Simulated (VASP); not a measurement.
A run of VASP 6.6.1 is set up as follows.

Contents of INCAR:

```
SYSTEM = LiGeN
ALGO     = Normal         ! electronic algorithm
EDIFF    = 1E-7           ! SCF threshold, eV
EDIFFG   = -0.08          ! ionic threshold
ENCUT    = 750            ! plane-wave cutoff, eV
GGA      = PE             ! functional
GGA_COMPAT= .FALSE.      
IBRION   = 2              ! ionic algorithm
ISIF     = 3              ! what is computed and relaxed
ISMEAR   = 0              ! smearing method
LASPH    = .TRUE.         ! aspherical terms in the spheres
LCHARG   = .FALSE.        ! write CHGCAR
LREAL    = .FALSE.        ! projectors in reciprocal space
LWAVE    = .FALSE.        ! write WAVECAR
NELM     = 120            ! most SCF steps
NELMIN   = 4            
NSW      = 36             ! ionic steps
PREC     = Accurate       ! precision mode
SIGMA    = 0.15           ! smearing width, eV
```

The input KPOINTS:

```
k-points
0
G
  5 5 5
  0 0 0
```

POSCAR

```
LiGeN
1.0
   -1.8558321200      1.8558321200      2.9328561200
    1.8558321200     -1.8558321200      2.9328561200
    1.8558321200      1.8558321200     -2.9328561200
Li Ge N
1 1 1
Direct
    0.1169182500      0.1169182500      0.0000000000
    0.7272410900      0.7272410900      0.0000000000
    0.4312092600      0.4312092600      0.0000000000
```

Potentials or basis: VASP PAW PBE potentials, release 64 (Li_sv, Ge_d, N).

Launch:

```bash
$ cat potpaw_PBE.64/Li_sv/POTCAR potpaw_PBE.64/Ge_d/POTCAR potpaw_PBE.64/N/POTCAR > POTCAR
$ mpirun -np 1 vasp_std > vasp.out
```

Question: What does it give for the space group after relaxing (to 0.1 Å)?

Answer: I4mm (No. 107).

Question: What does it give for the relaxed cell?

Answer: a = 4.307 Å, b = 4.307 Å, c = 4.307 Å, α = 120.66°, β = 120.66°, γ = 88.85°.

Stress tensor (GPa, compression positive):
```
-0.23  0.00  0.00
 0.00 -0.23  0.00
 0.00  0.00 -0.52
```

Time and hardware: the PBE cell relaxation behind this (3 atoms in its input) took 5.5 min of wall time on one MPI rank of Intel Xeon (Emerald Rapids). The host was shared, so the time is rough.
